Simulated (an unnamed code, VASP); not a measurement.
# One calculation of ZrS2, two programs

```
Zr S
1.0
     3.79493    0.00000    0.00000
    -1.89747    3.28651    0.00000
     0.00000    0.00000   32.00000
Zr S
1 2
Direct
  0.00000 0.00000 0.50000
  0.33333 0.66667 0.54337
  0.66667 0.33333 0.45663
```

Change from the starting cell: biaxial strain +0.040, atoms relaxed.

Alike in both runs: functional PBE; dispersion D3(BJ); k mesh 9 × 9 × 1; occupations gaussian, width 0.02 eV; no spin polarisation.

The unnamed code relaxed the structure, and its values are those at the end. VASP's run is a single point on that final structure, the one shown.

```csv
,VASP,unnamed code
version,VASP 6.6.1,unnamed code
potentials or method,"VASP PAW PBE potentials, release 64 (Zr_sv, S), cutoff 400 eV","scalar-relativistic, plane waves, PAW"
valence electrons in the cell,24,24
```

|  | VASP | unnamed code | unnamed code less VASP |
| --- | --- | --- | --- |
| gap on the k mesh at the Fermi level (eV) | 1.54 | 1.54 | +0.004 |
| least direct gap on the mesh (eV) | 1.72 | 1.72 | -0.003 |
| rms of the force components (eV/Å) | 0.007 | 0.002 | -0.0049 |

The unnamed code's warnings: stress scf threshold loose.

Cost of the runs:

|  | unnamed code | VASP |
| --- | --- | --- |
| wall time | 55 s | not given |
| run on | 1 thread | 1 core |
| processor | not recorded | AMD EPYC 9R45 (Zen 5) |
| launch command | `dft run input.yaml --threads 1 --pin off --max-ram 3072MiB --backend cpu --events-out ev --progress --plain --runs-dir out` | `mpirun -np 1 vasp_std > vasp.out` |

Each time is that of a single run on a shared host, so it is rough. The unnamed code's time covers its whole relaxation, of 5 steps. The unnamed code was a development build. These times show the scale of the cost.
